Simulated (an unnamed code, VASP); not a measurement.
## One calculation of Ta3Al2N5, two programs

```
Ta Al N
1.0
    -1.52691    1.52691   10.78214
     1.52691   -1.52691   10.78214
     1.52691    1.52691  -10.78214
Ta Al N
3 2 5
Cartesian
  0.0000 0.0000 2.1591
  0.0000 0.0000 19.4052
  0.0000 0.0000 10.7821
  0.0000 0.0000 15.1951
  0.0000 0.0000 6.3692
  0.0000 0.0000 0.0000
  0.0000 0.0000 13.1691
  0.0000 0.0000 4.4073
  0.0000 0.0000 17.1570
  0.0000 0.0000 8.3952
```

Alike in both runs: functional PBE; k mesh 8 × 8 × 8; occupations gaussian, width 0.1 eV; no spin polarisation.

The unnamed code relaxed the structure, and its values are those at the end. VASP's run is a single point on that final structure, the one shown.

```csv
,VASP,unnamed code
version,VASP 6.6.1,unnamed code
potentials or method,"VASP PAW PBE potentials, release 64 (Ta_pv, Al, N)","scalar-relativistic, plane waves, PAW"
plane-wave cutoff (eV),520,420
valence electrons in the cell,64,70
```

The unnamed code gave:

* gap on the k mesh at the Fermi level (eV): none
* pressure (GPa): 0.1
* rms of the force components (eV/Å): 0.007

Task: Which values does VASP return?

Result: gap on the k mesh at the Fermi level (eV): none; pressure (GPa): 0.5; rms of the force components (eV/Å): 0.010.

A gap of «none» marks a metal or a gap that the smearing closes. VASP's potentials hold 64 valence electrons a cell and the unnamed code's 70, so a difference there can come from the potentials and not from the codes.

The k mesh is coarse, so the values compare programs but aren't converged. Spin-orbit coupling is off throughout.

How long it took:

- unnamed code: 53 s of wall time on 4 threads of an Arm Neoverse V1, started by `dft run input.yaml --threads 4 --pin off --max-ram 8192MiB --backend cpu --events-out ev --progress --plain --runs-dir out`.

Each time is that of a single run on a shared host, so it is rough. The unnamed code's time covers its whole relaxation, of 9 steps. The unnamed code was a development build.
